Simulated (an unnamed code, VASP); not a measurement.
Two plane-wave programs on Al3GaN4

INCAR

```
ALGO = Normal ; EDIFF = 1E-7
ENCUT = 520 ; GGA = PS
ISIF = 2 ; ISMEAR = 0
LASPH = T ; LCHARG = T
LELF = T ; LREAL = F
LVHAR = T ; LWAVE = F
NBANDS = 31 ; NELM = 100
PREC = Accurate ; SIGMA = 0.05
```

KPOINTS

```
k-points
0
Gamma
  6 6 6
```

Contents of POSCAR:

```
Al3GaN4
1.0
    4.4014385300      0.0000000000      0.0000000000
    0.0000000000      4.4014385300      0.0000000000
    0.0000000000      0.0000000000      4.4014385300
Al Ga N
3 1 4
Direct
    0.5103266969      0.5103266969      0.0108204030
    0.5000000000      0.0000000000      0.5000000000
    0.0000000000      0.5000000000      0.5000000000
    0.0000000000      0.0000000000      0.0000000000
    0.7441634300      0.7441634300      0.2558365700
    0.7441634300      0.2558365700      0.7441634300
    0.2558365700      0.7441634300      0.7441634300
    0.2558365700      0.2558365700      0.2558365700
```

Input for the unnamed code:

```yaml
crystal:
  lattice:
    - [4.40143853, 0.0, 0.0]
    - [0.0, 4.40143853, 0.0]
    - [0.0, 0.0, 4.40143853]
  atoms:
    - { symbol: Al, position: [0.5103266969, 0.5103266969, 0.010820403] }
    - { symbol: Al, position: [0.5, 0.0, 0.5] }
    - { symbol: Al, position: [0.0, 0.5, 0.5] }
    - { symbol: Ga, position: [0.0, 0.0, 0.0] }
    - { symbol: "N", position: [0.74416343, 0.74416343, 0.25583657] }
    - { symbol: "N", position: [0.74416343, 0.25583657, 0.74416343] }
    - { symbol: "N", position: [0.25583657, 0.74416343, 0.74416343] }
    - { symbol: "N", position: [0.25583657, 0.25583657, 0.25583657] }
basis:
  ecutwfc: 420
kpoints:
  mp_grid: { grid: [6, 6, 6] }
hamiltonian:
  xc: pbesol
scf:
  occupations: { method: gaussian, width: 0.05 }
output:
  forces: true
  stress: true
  eigenvalues: true
```

Alike in both runs: task single point; functional PBEsol; k mesh 6 × 6 × 6; occupations gaussian, width 0.05 eV; no spin polarisation.

|  | VASP | unnamed code |
| --- | --- | --- |
| version | VASP 6.6.1 | unnamed code |
| potentials or method | VASP PAW PBE potentials, release 64 (Al, Ga_d, N) | scalar-relativistic, plane waves, PAW |
| plane-wave cutoff (eV) | 520 | 420 |
| valence electrons in the cell | 42 | 42 |

The unnamed code gave:

| Item | Value |
| --- | --- |
| gap on the k mesh at the Fermi level (eV) | 3.18 |
| least direct gap on the mesh (eV) | 3.19 |
| pressure (GPa) | 1.0 |
| traceless stress, the component that is largest in VASP (GPa) | 1.04 |
| rms of the force components (eV/Å) | 0.453 |

**Question.** What did VASP give for the same quantities?

**Answer.** gap on the k mesh at the Fermi level (eV): 3.18; least direct gap on the mesh (eV): 3.18; pressure (GPa): 1.0; traceless stress, the component that is largest in VASP (GPa): 1.06; rms of the force components (eV/Å): 0.457.

VASP's potentials were made for PBE, not for PBEsol. Atom by atom the forces differ by 0.006 eV/Å (rms over components).

How long it took:

|  | unnamed code | VASP |
| --- | --- | --- |
| wall time | 6.8 s | not given |
| run on | 2 threads | 1 core |
| processor | Intel Xeon Platinum 8375C (Ice Lake) | AMD EPYC 7R13 (Zen 3) |
| launch command | `dft run input.yaml --threads 2 --pin off --max-ram 5120MiB --backend cpu --events-out ev --progress --plain --runs-dir out` | `mpirun -np 1 vasp_std > vasp.out` |

Each run was timed once on a host shared with other jobs, which can slow it. A run may also have computed things that aren't shown. The unnamed code was a development build.
